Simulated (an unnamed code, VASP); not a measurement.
## Two plane-wave programs on CrTeSe

Contents of INCAR:

```
SYSTEM = CrTeSe
PREC     = Accurate       ! precision mode
ENCUT    = 520            ! plane-wave cutoff, eV
EDIFF    = 1E-6           ! SCF threshold, eV
ISMEAR   = -1             ! smearing method
SIGMA    = 0.02           ! smearing width, eV
LREAL    = .FALSE.        ! projectors in reciprocal space
LASPH    = .TRUE.         ! aspherical terms in the spheres
NELM     = 80             ! most SCF steps
ALGO     = Normal         ! electronic algorithm
ISIF     = 2              ! what is computed and relaxed
LWAVE    = .FALSE.        ! write WAVECAR
LCHARG   = .FALSE.        ! write CHGCAR
LDIPOL   = .TRUE.       
IDIPOL   = 3            
DIPOL    = 0.5 0.5 0.297
GGA      = PE             ! functional
NBANDS   = 19             ! bands
```

The input KPOINTS:

```
regular mesh
0
G
  12 12 1
  0 0 0
```

POSCAR

```
CrTeSe
1.0
    3.3672455610      0.0000000000      0.0000000000
   -1.6836227805      2.9161201966      0.0000000000
    0.0000000000      0.0000000000     30.2706176368
Cr Se Te
1 1 1
Direct
    0.0000000000      0.0000000000      0.3010974394
    0.3333333333      0.6666666667      0.3488485343
    0.6666666667      0.3333333333      0.2420080764
```

Input for the unnamed code:

```yaml
crystal:
  lattice:
    - [3.367245561, 0.0, 0.0]
    - [-1.6836227805, 2.9161201966, 0.0]
    - [0.0, 0.0, 30.2706176368]
  atoms:
    - { symbol: Cr, position: [0.0, 0.0, 0.3010974394] }
    - { symbol: Se, position: [0.3333333333, 0.6666666667, 0.3488485343] }
    - { symbol: Te, position: [0.6666666667, 0.3333333333, 0.2420080764] }
  periodic: [true, true, false]
kpoints:
  mp_grid: { grid: [12, 12, 1] }
  band_path:
    path:
      - [0.0, 0.0, 0.0]
      - [0.5, 0.0, 0.0]
      - [0.3333333333, 0.3333333333, 0.0]
      - [0.3, 0.3, 0.0]
    npoints: 1
hamiltonian:
  xc: pbe
scf:
  occupations: { method: fermi_dirac, width: 0.02 }
  n_extra_bands: 4
output:
  forces: true
  stress: true
  eigenvalues: true
```

Alike in both runs: task single point; functional PBE; k mesh 12 × 12 × 1; occupations fermi-dirac, width 0.02 eV; no spin polarisation.

```csv
,VASP,unnamed code
version,VASP 6.6.1,unnamed code
potentials or method,"VASP PAW PBE potentials, release 64 (Cr_pv, Se, Te)","plane waves, PAW"
plane-wave cutoff (eV),520,420
valence electrons in the cell,24,46
```

VASP gave:

```
rms of the force components (eV/Å) : 0.115
```

Which values does the unnamed code return?

rms of the force components (eV/Å): 0.114.

Atom by atom the forces differ by 0.006 eV/Å (rms over components). VASP's potentials hold 24 valence electrons a cell and the unnamed code's 46, so a difference there can come from the potentials and not from the codes.

Neither program's run includes spin-orbit coupling.

Cost of the runs:

|  | unnamed code | VASP |
| --- | --- | --- |
| wall time | 11 s | not given |
| run on | 2 threads | 1 core |
| processor | Arm Neoverse V1 | Intel Xeon 8259CL |
| launch command | `dft run input.yaml --threads 2 --pin off --max-ram 2764MiB --backend cpu --events-out ev --progress --plain --runs-dir out` | `mpirun -np 1 vasp_std > vasp.out` |

Each run was timed once on a shared host, so it is rough. A time includes anything else that the run computed. The unnamed code was a development build.
